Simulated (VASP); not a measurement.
Here is a VASP 6.6.1 calculation.

Contents of INCAR:

```
ALGO = Normal ; EDIFF = 1E-6
ENCUT = 600 ; GGA = PE
GGA_COMPAT = F ; ISIF = 2
ISMEAR = 0 ; LASPH = T
LCHARG = F ; LREAL = F
LWAVE = F ; NBANDS = 11
NELM = 120 ; PREC = Accurate
SIGMA = 0.025
```

Contents of KPOINTS:

```
k-points
0
Gamma
  8 8 8
```

POSCAR

```
MgSe
1.0
    0.0000000000      2.7255000000      2.7255000000
    2.7255000000      0.0000000000      2.7255000000
    2.7255000000      2.7255000000      0.0000000000
Se Mg
1 1
Direct
    0.5000000000      0.5000000000      0.5000000000
    0.0000000000      0.0000000000      0.0000000000
```

Potentials or basis: VASP PAW PBE potentials, release 64 (Se, Mg).

Command:

```bash
$ cat potpaw_PBE.64/Se/POTCAR potpaw_PBE.64/Mg/POTCAR > POTCAR
$ mpirun -np 1 vasp_std > vasp.out
```

(1) Estimate the band gap on the k mesh.

(2) Estimate the pressure.

## Answers

(1) 1.80 eV, indirect (least direct gap 2.60 eV).

(2) 1.9 GPa.

Time and hardware: the PBE single point behind this (2 atoms in its input) took 12 s of wall time on one MPI rank of Intel Xeon Platinum 8488C (Sapphire Rapids). The host was shared, so the time is rough.
